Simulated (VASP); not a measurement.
**Rb: single point with r2SCAN**

Crystal: Rb.

```xyz
4
Lattice="5.7998 0.0000 0.0000 0.0000 4.6883 0.0000 0.0000 0.0000 12.5089" Properties=species:S:1:pos:R:3 pbc="T T T"
Rb    0.2726    1.1721    1.7888
Rb    2.6273    3.5162    8.0432
Rb    3.1725    1.1721   10.7201
Rb    5.5272    3.5162    4.4657
```

- Program: VASP 6.6.1
- Task: single point
- Functional: r2SCAN
- Potentials or basis: VASP PAW PBE potentials, release 64 (Rb_sv)
- Cutoff: 520 eV
- k mesh: 6 × 7 × 3
- Occupations: fermi-dirac, width 0.1 eV
- Spin: no spin polarisation
- Dipole correction: no
- Further INCAR settings: ALGO = Normal; EDIFF = 1e-06; NBANDS = 26

```yaml
Pressure: 0.8 GPa
Largest_force: 0.663 eV/Å
Band_gap_on_the_k_mesh: zero (bands 18 and 19 overlap by 1.44 eV)
```

Forces on the atoms (eV/Å):
```
Rb   0.184  0.000 -0.637
Rb  -0.184  0.000 -0.637
Rb   0.184  0.000  0.637
Rb  -0.184  0.000  0.637
```

Stress tensor (GPa, compression positive):
```
-0.78  0.00  0.00
 0.00  1.57  0.00
 0.00  0.00  1.64
```

Levels at points of the mesh, in eV from the Fermi level:
| k point | band 14 | band 15 | band 16 | band 17 | band 18 | band 19 | band 20 | band 21 | band 22 | band 23 |
| --- | --- | --- | --- | --- | --- | --- | --- | --- | --- | --- |
| (0.00, 0.00, 0.00) | -14.00 | -13.99 | -13.97 | -2.18 | -1.00 | -0.93 | 0.88 | 1.50 | 1.64 | 2.03 |
| (0.50, 0.00, 0.00) | -13.99 | -13.99 | -13.99 | -0.82 | -0.82 | 0.14 | 0.14 | 0.28 | 0.28 | 1.50 |

It took 14 min on 1 thread of Intel Xeon 8481C, on a shared host, peak memory 0.55 GiB.

Caveat: the PAW data sets were made with another functional, which shifts forces and pressure a little.
